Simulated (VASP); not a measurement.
# SiGe3 (P-4m2) in VASP: single point with r2SCAN

Aim: the single point of SiGe3 with r2SCAN.

Program: VASP 6.6.1. These are calculated values, not measurements. Logs are shortened: lines on timing, memory, paths and dates and some standing lists are left out, and cuts for length are marked.

## 1. The cell of the first run

It takes space group P-4m2 (No. 115, tetragonal). Conventional cell: a = 3.970 Å, b = 3.970 Å, c = 5.594 Å, α = 90.00°, β = 90.00°, γ = 90.00°. Within 3.2 Å of Si (site symmetry -4m2) lie 4 Ge at 2.41 Å. Within 3.2 Å of Ge (site symmetry 2mm) lie 2 Si at 2.41 Å and 2 Ge at 2.45 Å. Within 3.2 Å of Ge (site symmetry -4m2) lie 4 Ge at 2.45 Å.

## 2. Single point, r2SCAN

Contents of POSCAR:

```
SiGe3
1.0
    3.9699077041      0.0000000000      0.0000000000
    0.0000000000      3.9699077041      0.0000000000
    0.0000000000      0.0000000000      5.5939547075
Si Ge
1 3
Direct
    0.0000000000      0.0000000000      0.0000000000
    0.0000000000      0.5000000000      0.2442925744
    0.5000000000      0.5000000000      0.5000000000
    0.5000000000      0.0000000000      0.7557074256
```

Contents of INCAR.step1:

```
SYSTEM = SiGe3
ALGO = Normal ; EDIFF = 1E-5
ENCUT = 550 ; GGA = PE
GGA_COMPAT = .False. ; ISMEAR = 0
LASPH = .True. ; LCHARG = .False.
LREAL = .False. ; LWAVE = .True.
NBANDS = 31 ; NELM = 120
PREC = Accurate ; SIGMA = 0.01
```

Contents of INCAR.step2:

```
SYSTEM = SiGe3
ALGO = Normal ; EDIFF = 1E-6
ENCUT = 550 ; GGA_COMPAT = .False.
ISIF = 2 ; ISMEAR = 0
ISTART = 1 ; LASPH = .True.
LCHARG = .False. ; LMIXTAU = .True.
LREAL = .False. ; LWAVE = .False.
METAGGA = R2SCAN ; NBANDS = 31
NELM = 120 ; PREC = Accurate
SIGMA = 0.01
```

Contents of KPOINTS:

```
k-points
0
Gamma
  6 6 4
  0 0 0
```

Potentials or basis: VASP PAW PBE potentials, release 64 (Si, Ge_d).

On the command line:

```sh
cat potpaw_PBE.64/Si/POTCAR potpaw_PBE.64/Ge_d/POTCAR > POTCAR
cp INCAR.step1 INCAR
mpirun -np 1 vasp_std > vasp.out
cp INCAR.step2 INCAR
mpirun -np 1 vasp_std > vasp.out
```

OUTCAR:

```text
SYSTEM = SiGe3
   EDIFF = 1E-6
   ENCUT = 550
   ISIF = 2
   ISMEAR = 0
   ISTART = 1
   LASPH = .True.
   LREAL = .False.
   METAGGA = R2SCAN
   NELM = 120
   PREC = Accurate

 ion  position               nearest neighbor table
   1  0.000  0.000  0.000-   2 2.41   4 2.41   2 2.41   4 2.41
   2  0.000  0.500  0.244-   1 2.41   1 2.41   3 2.45   3 2.45
   3  0.500  0.500  0.500-   2 2.45   4 2.45   4 2.45   2 2.45
   4  0.500  0.000  0.756-   1 2.41   1 2.41   3 2.45   3 2.45

  LATTYP: Found a simple tetragonal cell.
 ALAT       =     3.9699077041
 C/A-ratio  =     1.4090893604

  Lattice vectors:

 A1 = (   3.9699077041,   0.0000000000,   0.0000000000)
 A2 = (   0.0000000000,   3.9699077041,   0.0000000000)
 A3 = (   0.0000000000,   0.0000000000,   5.5939547075)

Analysis of symmetry for initial positions (statically):
=====================================================================
 Subroutine PRICEL returns:
 Original cell was already a primitive cell.

 Routine SETGRP: Setting up the symmetry group for a
 simple tetragonal supercell.

 Subroutine GETGRP returns: Found  8 space group operations
 (whereof  8 operations were pure point group operations)
 out of a pool of 16 trial point group operations.

The static configuration has the point symmetry D_2d.

Analysis of symmetry for dynamics (positions and initial velocities):
=====================================================================
 Subroutine PRICEL returns:
 Original cell was already a primitive cell.

 Routine SETGRP: Setting up the symmetry group for a
 simple tetragonal supercell.

 Subroutine GETGRP returns: Found  8 space group operations
 (whereof  8 operations were pure point group operations)
 out of a pool of 16 trial point group operations.

The dynamic configuration has the point symmetry D_2d.

 Subroutine INISYM returns: Found  8 space group operations
 (whereof  8 operations are pure point group operations),
 and found     1 'primitive' translations

----------------------------------------------------------------------------------------

                                     Primitive cell

  volume of cell :      88.1617

  direct lattice vectors                    reciprocal lattice vectors
     3.969907704  0.000000000  0.000000000     0.251895025  0.000000000  0.000000000
     0.000000000  3.969907704  0.000000000     0.000000000  0.251895025  0.000000000
     0.000000000  0.000000000  5.593954708     0.000000000  0.000000000  0.178764408

  length of vectors
     3.969907704  3.969907704  5.593954708     0.251895025  0.251895025  0.178764408

  position of ions in fractional coordinates (direct lattice)
     0.000000000  0.000000000  0.000000000
     0.000000000  0.500000000  0.244292574
     0.500000000  0.500000000  0.500000000
     0.500000000  0.000000000  0.755707426

  ion indices of the primitive-cell ions
   primitive index   ion index
                 1           1
                 2           2
                 3           3
                 4           4

----------------------------------------------------------------------------------------

 KPOINTS: k-points

Automatic generation of k-mesh.
 Grid dimensions read from file:
 generate k-points for:    6    6    4

 Generating k-lattice:

  Cartesian coordinates                     Fractional coordinates (reciprocal lattice)
     0.041982504  0.000000000  0.000000000     0.166666667  0.000000000  0.000000000
     0.000000000  0.041982504  0.000000000     0.000000000  0.166666667  0.000000000
     0.000000000  0.000000000  0.044691102     0.000000000  0.000000000  0.250000000

  Length of vectors
     0.041982504  0.041982504  0.044691102

  Shift w.r.t. Gamma in fractional coordinates (k-lattice)
     0.000000000  0.000000000  0.000000000

 Subroutine IBZKPT returns following result:
 ===========================================

 Found     30 irreducible k-points:

 Following reciprocal coordinates:
            Coordinates               Weight
  0.000000  0.000000  0.000000      1.000000
  0.166667  0.000000  0.000000      4.000000
  0.333333  0.000000  0.000000      4.000000
  0.500000  0.000000  0.000000      2.000000
  0.166667  0.166667  0.000000      4.000000
  0.333333  0.166667  0.000000      8.000000
[... 16 lines left out ...]
  0.333333  0.000000  0.500000      4.000000
  0.500000  0.000000  0.500000      2.000000
 [... further k-points ...]
   k-points           NKPTS =     30   k-points in BZ     NKDIM =     30   number of bands    NBANDS=     31
   number of dos      NEDOS =    301   number of ions     NIONS =      4
   total plane-waves  NPLWV =  43200
   dimension x,y,z NGX =    30 NGY =   30 NGZ =   48
   dimension x,y,z NGXF=    60 NGYF=   60 NGZF=   96
   ions per type =               1   3
   NGX,Y,Z   is equivalent  to a cutoff of  12.56, 12.56, 14.27 a.u.
   NGXF,Y,Z  is equivalent  to a cutoff of  25.13, 25.13, 28.53 a.u.
 SYSTEM =  SiGe3
   PREC   = accura    normal or accurate (medium, high low for compatibility)
   ISTART =      1    job   : 0-new  1-cont  2-samecut
   ICHARG =      0    charge: 1-file 2-atom 10-const
   ISPIN  =      1    spin polarized calculation?
   LNONCOLLINEAR =      F non collinear calculations
   LSORBIT =      F    spin-orbit coupling
   LASPH  =      T    aspherical Exc in radial PAW
   ENCUT  =  550.0 eV  40.42 Ry    6.36 a.u.   7.59  7.59 10.70*2*pi/ulx,y,z
   NELM   =    120;   NELMIN=  2; NELMDL=  0     # of ELM steps
   EDIFF  = 0.1E-05   stopping-criterion for ELM
   LREAL  =      F    real-space projection
   EDIFFG = 0.1E-04   stopping-criterion for IOM
   NSW    =      0    number of steps for IOM
   IBRION =     -1    ionic relax: 0-MD 1-quasi-New 2-CG
   NFREE  =      0    steps in history (QN), initial steepest desc. (CG)
   ISIF   =      2    stress and relaxation
   ISYM   =      2    0-nonsym 1-usesym 2-fastsym
   POTIM  = 0.5000    time-step for ionic-motion
   TEBEG  =    0.0;   TEEND  =   0.0 temperature during run
   PSTRESS=    0.0 pullay stress
   NELECT =      46.0000    total number of electrons
   NUPDOWN=      -1.0000    fix difference up-down
   EMIN   =  10.00;   EMAX   =-10.00  energy-range for DOS
   EFERMI =   0.00;   METHOD = LEGACY
   ISMEAR =     0;   SIGMA  =   0.01  broadening in eV -4-tet -1-fermi 0-gaus
   EFERMI_NEDOS =   21; number of points for ismear=-14 and -15
   IALGO  =     38    algorithm
   IMIX   =      4    mixing-type and parameters
     AMIX     =   0.40;   BMIX     =  1.00
     AMIX_MAG =   1.60;   BMIX_MAG =  1.00
  volume/ion in A,a.u.               =      22.04       148.74
  Fermi-wavevector in a.u.,A,eV,Ry     =   1.317956  2.490575 23.633422  1.737008
  Thomas-Fermi vector in A             =   2.447960
   LORBIT       =      0    0 simple, 1 ext, 2 COOP (PROOUT), +10 PAW based schemes
   METAGGA = R2SCAN    functional components
   LHFCALC =     F    Hartree Fock is set to
   AEXX    =    0.0000 exact exchange contribution
   IVDW    =     0    specifies the selected vdW correction
   LEPSILON=     F    determine dielectric tensor
   LRPA    =     F    only Hartree local field effects (RPA)
 non-spin polarized calculation
 Gauss-broadening in eV      SIGMA  =   0.01
  energy-cutoff  :      550.00
  volume of cell :       88.16
 maximum number of plane-waves:      2608
   NGX = 15   NGY = 15   NGZ = 21

 number of electron      46.0000006 magnetization

 Free energy of the ion-electron system (eV)
  ---------------------------------------------------
  ext. energy  EPLUGINS =         0.00000000
  ---------------------------------------------------
  free energy    TOTEN  =       -50.32923929 eV

  energy without entropy =      -50.32923929  energy(sigma->0) =      -50.32923929

 E-fermi :   5.0516     XC(G=0): -10.5899

 val. band max:        4.9881698183   @ k =   0.0000   0.0000   0.0000
 cond. band min:       5.5410285309   @ k =   0.5000   0.0000   0.5000
 fundamental gap:      0.5528587126
 Fermi energy:         5.0516493405

 k-point     1 :       0.0000    0.0000    0.0000
  band No.  band energies     occupation
      1     -20.3735      2.00000
      2     -20.3735      2.00000
      3     -20.3244      2.00000
      4     -20.3064      2.00000
      5     -20.2721      2.00000
      6     -20.1856      2.00000
[... 23 lines left out ...]
     30      12.4249      0.00000
     31      14.1667      0.00000

 k-point     2 :       0.1667    0.0000    0.0000
  band No.  band energies     occupation
      1     -20.3781      2.00000
      2     -20.3749      2.00000
      3     -20.3239      2.00000
      4     -20.2925      2.00000
      5     -20.2718      2.00000
      6     -20.1864      2.00000
[... 23 lines left out ...]
     30      12.9511      0.00000
     31      13.4351      0.00000

 k-point     3 :       0.3333    0.0000    0.0000
  band No.  band energies     occupation
      1     -20.3775      2.00000
      2     -20.3739      2.00000
      3     -20.3312      2.00000
      4     -20.2762      2.00000
      5     -20.2714      2.00000
      6     -20.1878      2.00000
[... 23 lines left out ...]
     30      11.6211      0.00000
     31      12.0690      0.00000

 k-point     4 :       0.5000    0.0000    0.0000
  band No.  band energies     occupation
      1     -20.3787      2.00000
      2     -20.3609      2.00000
      3     -20.3444      2.00000
      4     -20.2734      2.00000
      5     -20.2713      2.00000
      6     -20.1884      2.00000
[... 23 lines left out ...]
     30      10.7741      0.00000
     31      11.1370      0.00000

 k-point     5 :       0.1667    0.1667    0.0000
  band No.  band energies     occupation
      1     -20.3825      2.00000
      2     -20.3757      2.00000
      3     -20.3221      2.00000
      4     -20.2792      2.00000
      5     -20.2717      2.00000
      6     -20.1871      2.00000
[... 23 lines left out ...]
     30      11.9760      0.00000
     31      11.9934      0.00000
[... 542 lines left out ...]
     30      11.3573      0.00000
     31      11.3573      0.00000

 k-point    22 :       0.1667    0.0000    0.5000
  band No.  band energies     occupation
      1     -20.3781      2.00000
      2     -20.3748      2.00000
      3     -20.3245      2.00000
      4     -20.2927      2.00000
      5     -20.2718      2.00000
      6     -20.1846      2.00000
[... 23 lines left out ...]
     30      10.4055      0.00000
     31      10.6246      0.00000

 k-point    23 :       0.3333    0.0000    0.5000
  band No.  band energies     occupation
      1     -20.3766      2.00000
      2     -20.3735      2.00000
      3     -20.3317      2.00000
      4     -20.2765      2.00000
      5     -20.2731      2.00000
      6     -20.1871      2.00000
[... 23 lines left out ...]
     30      12.1136      0.00000
     31      12.6546      0.00000

 k-point    24 :       0.5000    0.0000    0.5000
  band No.  band energies     occupation
      1     -20.3775      2.00000
      2     -20.3603      2.00000
      3     -20.3449      2.00000
      4     -20.2738      2.00000
      5     -20.2736      2.00000
      6     -20.1885      2.00000
[... 23 lines left out ...]
     30      12.6859      0.00000
     31      12.9057      0.00000

 [... further k-points ...]
[... 5 lines left out ...]
  --------------------------------------------------------------------------------------
  -------------------------------------------------------------------------------------
  Total        0.0374808      0.0374808      0.0191850      0.0000000      0.0000000      0.0000000
  in kB        0.6811452      0.6811452      0.3486515      0.0000000      0.0000000      0.0000000
  external PRESSURE =       0.5703139 kB  Pullay stress =       0.0000000 kB

 VOLUME and BASIS-vectors are now :
 -----------------------------------------------------------------------------
  energy-cutoff  :      550.00
  volume of cell :       88.16
      direct lattice vectors                 reciprocal lattice vectors
     3.969907704  0.000000000  0.000000000     0.251895025  0.000000000  0.000000000
     0.000000000  3.969907704  0.000000000     0.000000000  0.251895025  0.000000000
     0.000000000  0.000000000  5.593954708     0.000000000  0.000000000  0.178764408

 POSITION                                       TOTAL-FORCE (eV/Angst)
 -----------------------------------------------------------------------------------
      0.00000      0.00000      0.00000         0.000000     -0.000000      0.000000
      0.00000      1.98495      1.36656         0.000000     -0.000000     -0.012298
      1.98495      1.98495      2.79698         0.000000      0.000000      0.000000
      1.98495      0.00000      4.22739         0.000000     -0.000000      0.012298
 -----------------------------------------------------------------------------------
    total drift:                                0.000000      0.000000     -0.000000

  FREE ENERGIE OF THE ION-ELECTRON SYSTEM (eV)
  ---------------------------------------------------
  free  energy   TOTEN  =       -50.3292392877 eV

  energy  without entropy=      -50.3292392877  energy(sigma->0) =      -50.32923929
```

Run time: 4.5 min. Hardware: 1 thread of AMD EPYC 7R43 (Zen 3), shared host; peak memory 0.21 GiB.

Results:

| Property | Result |
| --- | --- |
| Free energy | -50.3292 eV |
| Pressure | 0.1 GPa |
| Largest force | 0.012 eV/Å |
| Band gap on the k mesh | 0.55 eV (least direct gap 0.90 eV) |

Forces on the atoms (eV/Å):
```
Si   0.000  0.000  0.000
Ge   0.000  0.000 -0.012
Ge   0.000  0.000  0.000
Ge   0.000  0.000  0.012
```

Levels at points of the mesh, in eV from the valence-band top:
```
           k point  band 20  band 21  band 22  band 23  band 24  band 25  band 26  band 27
(0.00, 0.00, 0.00)    -3.20    -0.03     0.00     0.00     0.90     0.94     1.32     2.72
(0.50, 0.00, 0.00)    -4.00    -3.91    -1.72    -1.41     2.21     2.53     4.96     5.12
(0.50, 0.50, 0.00)    -3.24    -3.16    -3.16    -3.08     0.72     0.92     0.92     1.42
(0.00, 0.00, 0.50)    -2.26    -2.26    -1.97    -1.97     1.02     1.42     3.17     3.33
(0.50, 0.00, 0.50)    -1.63    -1.44    -1.39    -1.27     0.55     1.04     3.67     3.80
(0.50, 0.50, 0.50)    -4.09    -4.03    -4.01    -4.01     4.68     4.68     4.84     4.92
```

Caveat: the PAW data sets were made with another functional, which shifts forces and pressure a little. A k mesh can miss the band edges.
